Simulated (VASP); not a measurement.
Here is a VASP 6.6.1 calculation.

The input INCAR:

```
SYSTEM = Mn
PREC = Accurate
ENCUT = 520
EDIFF = 1E-8
ISMEAR = -1
SIGMA = 0.05
LREAL = .FALSE.
LASPH = .TRUE.
NELM = 150
ALGO = Normal
ISIF = 2
LWAVE = .FALSE.
LCHARG = .FALSE.
ISPIN = 2
MAGMOM = 4
LORBIT = 11
LMAXMIX = 4
GGA = PE
LEFG = .TRUE.
NBANDS = 16
```

File KPOINTS:

```
regular mesh
0
G
  14 14 14
  0 0 0
```

POSCAR

```
Mn
1.0
    2.2723286307      0.0000000000      0.0000000000
    0.0000000000      2.2723286307      0.0000000000
    0.0000000000      0.0000000000      2.2723286307
Mn
1
Direct
    0.0000000000      0.0000000000      0.0000000000
```

Potentials or basis: VASP PAW PBE potentials, release 64 (Mn_pv).

Command:

```bash
$ cat potpaw_PBE.64/Mn_pv/POTCAR > POTCAR
$ mpirun -np 1 vasp_std > vasp.out
```

(1) What does it give for the site moments?

(2) What does it give for the pressure?

## Answers

(1) Mn +0.43 μB.

(2) 4.4 GPa.

Caveat: without QUAD_EFG the Cq values of the log hold for a quadrupole moment of 1 mb, not for the nuclei.

Cost: the VASP run behind this took 27 s (wall time) on one MPI rank of Intel Xeon 6975P-C (Granite Rapids). The host was shared with other jobs.
